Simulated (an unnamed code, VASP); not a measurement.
## Two plane-wave programs on SiNi2

```
Si Ni
1.0
    -3.86846    0.00000    0.00000
     0.00000    0.00000   -4.91699
     0.00000   -6.70038    0.00000
Si Ni
4 8
Direct
  0.50000 0.25000 0.16667
  0.00000 0.25000 0.66667
  0.00000 0.75000 0.33333
  0.50000 0.75000 0.83333
  0.00000 0.00000 0.00000
  0.50000 0.00000 0.50000
  0.00000 0.50000 0.00000
  0.50000 0.50000 0.50000
  0.50000 0.75000 0.16667
  0.00000 0.75000 0.66667
  0.00000 0.25000 0.33333
  0.50000 0.25000 0.83333
```

Alike in both runs: functional PBEsol; k mesh 10 × 8 × 6; occupations gaussian, width 0.1 eV; no spin polarisation.

The unnamed code relaxed the structure, and its values are those at the end. VASP's run is a single point on that final structure, the one shown.

|  | VASP | unnamed code |
| --- | --- | --- |
| version | VASP 6.6.1 | unnamed code |
| potentials or method | VASP PAW PBE potentials, release 64 (Si, Ni) | scalar-relativistic, plane waves, PAW |
| plane-wave cutoff (eV) | 520 | 420 |
| valence electrons in the cell | 96 | 160 |

|  | VASP | unnamed code | unnamed code less VASP |
| --- | --- | --- | --- |
| gap on the k mesh at the Fermi level (eV) | none | none | - |
| pressure (GPa) | 0.2 | 0.0 | -0.21 |

VASP's potentials were made for PBE, not for PBEsol. A gap of «none» marks a metal or a gap that the smearing closes. With one functional, cell and mesh, what is left measures potentials, basis and numerics. VASP's potentials hold 96 valence electrons a cell and the unnamed code's 160, so a difference there can come from the potentials and not from the codes.

How long it took:

|  | unnamed code | VASP |
| --- | --- | --- |
| wall time | 127 s | not given |
| run on | 2 threads | 1 core |
| processor | Arm Neoverse V1 | Intel Xeon Platinum 8259CL (Skylake/Cascade Lake) |
| launch command | `dft run input.yaml --threads 2 --pin off --max-ram 5120MiB --backend cpu --events-out ev --progress --plain --runs-dir out` | `mpirun -np 1 vasp_std > vasp.out` |

Each run was timed once on a host shared with other jobs, which can slow it. The unnamed code's time covers its whole relaxation, of 2 steps. The unnamed code was a development build.
